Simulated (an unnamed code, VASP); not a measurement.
## K3TaO3 in VASP and in the unnamed code

The input INCAR:

```
SYSTEM = K3TaO3
ALGO = Normal ; EDIFF = 1E-7
EDIFFG = -0.08 ; ENCUT = 700
GGA = PE ; GGA_COMPAT = .FALSE.
IBRION = 2 ; ISIF = 3
ISMEAR = 0 ; LASPH = .TRUE.
LCHARG = .FALSE. ; LREAL = .FALSE.
LWAVE = .FALSE. ; NELM = 120
NELMIN = 4 ; NSW = 36
PREC = Accurate ; SIGMA = 0.15
```

File KPOINTS:

```
k-points
0
G
  2 2 2
  0 0 0
```

File POSCAR:

```
K3TaO3
1.0
    4.6650000000     -5.6450000000      0.0000000000
    4.6650000000      5.6450000000      0.0000000000
    0.0000000000      0.0000000000      5.5200000000
K Ta O
6 2 6
Direct
    0.3830000000      0.6170000000      0.7500000000
    0.9160000000      0.6640000000      0.7500000000
    0.3360000000      0.0840000000      0.7500000000
    0.6170000000      0.3830000000      0.2500000000
    0.6640000000      0.9160000000      0.2500000000
    0.0840000000      0.3360000000      0.2500000000
    0.7900000000      0.2100000000      0.7500000000
    0.2100000000      0.7900000000      0.2500000000
    0.0570000000      0.3050000000      0.7500000000
    0.6950000000      0.9430000000      0.7500000000
    0.6170000000      0.3830000000      0.7500000000
    0.3050000000      0.0570000000      0.2500000000
    0.9430000000      0.6950000000      0.2500000000
    0.3830000000      0.6170000000      0.2500000000
```

Input for the unnamed code:

```yaml
crystal:
  lattice:
    - [4.665, -5.645, 0.0]
    - [4.665, 5.645, 0.0]
    - [0.0, 0.0, 5.52]
  atoms:
    - { symbol: K, position: [0.383, 0.617, 0.75] }
    - { symbol: K, position: [0.916, 0.664, 0.75] }
    - { symbol: K, position: [0.336, 0.084, 0.75] }
    - { symbol: K, position: [0.617, 0.383, 0.25] }
    - { symbol: K, position: [0.664, 0.916, 0.25] }
    - { symbol: K, position: [0.084, 0.336, 0.25] }
    - { symbol: Ta, position: [0.79, 0.21, 0.75] }
    - { symbol: Ta, position: [0.21, 0.79, 0.25] }
    - { symbol: O, position: [0.057, 0.305, 0.75] }
    - { symbol: O, position: [0.695, 0.943, 0.75] }
    - { symbol: O, position: [0.617, 0.383, 0.75] }
    - { symbol: O, position: [0.305, 0.057, 0.25] }
    - { symbol: O, position: [0.943, 0.695, 0.25] }
    - { symbol: O, position: [0.383, 0.617, 0.25] }
basis:
  ecutwfc: 420
kpoints:
  mp_grid: { grid: [2, 2, 2] }
hamiltonian:
  xc: pbe
scf:
  occupations: { method: gaussian, width: 0.15 }
  lower_state_search: "off"
output:
  forces: true
  stress: true
  eigenvalues: true
relax:
  adjacent_minimum: "off"
  f_tol: 0.08
  max_steps: 16
  cell: { stress_tol: 0.8 }
```

Alike in both runs: task relaxation of cell and atoms; functional PBE; k mesh 2 × 2 × 2; occupations gaussian, width 0.15 eV; no spin polarisation.

|  | VASP | unnamed code |
| --- | --- | --- |
| version | VASP 6.6.1 | unnamed code |
| potentials or method | VASP PAW PBE potentials, release 64 (K_sv, Ta_sv_GW, O) | scalar-relativistic, plane waves, PAW |
| plane-wave cutoff (eV) | 700 | 420 |
| valence electrons in the cell | 116 | 116 |

The unnamed code gave:

| Item | Value |
| --- | --- |
| gap on the k mesh at the Fermi level, each at its own relaxed structure (eV) | 1.85 |
| relaxed volume (Å³/atom) | 22.74 |
| relaxed length of the cell vector where the two differ most in proportion (Å) | 5.913 |

Question: Estimate VASP's values.

Answer: gap on the k mesh at the Fermi level, each at its own relaxed structure (eV): 1.82; relaxed volume (Å³/atom): 23.33; relaxed length of the cell vector where the two differ most in proportion (Å): 6.007.

The k mesh is coarse, so the values compare programs but aren't converged. Spin-orbit coupling is off throughout.

Run times:

|  | VASP | unnamed code |
| --- | --- | --- |
| wall time | not given | 60 s |
| run on | 1 core | 1 thread |
| processor | Intel Xeon 6975P-C (Granite Rapids) | AMD EPYC 7R43 (Zen 3) |
| launch command | `mpirun -np 1 vasp_std > vasp.out` | `dft run input.yaml --threads 1 --pin off --max-ram 2560MiB --backend cpu --events-out ev --progress --plain --runs-dir out` |

Each run was timed once on a shared host, so it is rough. The unnamed code's time covers its whole relaxation, of 5 steps. The unnamed code was a development build. These times show the scale of the cost.
